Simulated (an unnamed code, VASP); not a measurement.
**GeSb4Te7 in VASP and in the unnamed code**

```
CELL_PARAMETERS angstrom
4.22943 0.00000 0.00000
-2.11472 3.66279 0.00000
0.00000 0.00000 23.08320
ATOMIC_POSITIONS crystal
Ge 0.00000 0.00000 0.50000
Sb 0.66667 0.33333 0.91550
Sb 0.33333 0.66667 0.34363
Sb 0.33333 0.66667 0.08450
Sb 0.66667 0.33333 0.65637
Te 0.33333 0.66667 0.84159
Te 0.66667 0.33333 0.15841
Te 0.00000 0.00000 0.73009
Te 0.66667 0.33333 0.42895
Te 0.33333 0.66667 0.57105
Te 0.00000 0.00000 0.00000
Te 0.00000 0.00000 0.26991
```

Alike in both runs: functional LDA; k mesh 9 × 9 × 2; occupations gaussian, width 0.02 eV; no spin polarisation.

The unnamed code relaxed the structure, and its values are those at the end. VASP's run is a single point on that final structure, the one shown.

|  | VASP | unnamed code |
| --- | --- | --- |
| version | VASP 6.6.1 | unnamed code |
| potentials or method | VASP PAW LDA potentials, release 64 (Ge_d, Sb, Te) | scalar-relativistic, plane waves, PAW |
| plane-wave cutoff (eV) | 520 | 420 |
| valence electrons in the cell | 76 | 186 |

```tsv
	VASP	unnamed code	unnamed code less VASP
pressure (GPa)	0.0	0.0	+0.02
rms of the force components (eV/Å)	0.019	0.000	-0.0190
```

LDA's correlation is that of Perdew and Zunger in VASP and of Perdew and Wang (1992) in the unnamed code. VASP's potentials hold 76 valence electrons a cell and the unnamed code's 186, so a difference there can come from the potentials and not from the codes.

Neither program's run includes spin-orbit coupling.

How long it took:

- unnamed code: 9.0 min of wall time on 4 threads of an Intel Xeon at 2.5 GHz (Skylake/Cascade Lake), started by `dft run input.yaml --threads 4 --pin off --max-ram 10240MiB --backend cpu --events-out ev --progress --plain --runs-dir out`.

Each time is that of a single run on a shared host, so it is rough. The unnamed code's time covers its whole relaxation, of 8 steps. The unnamed code was a development build. These times show the scale of the cost.
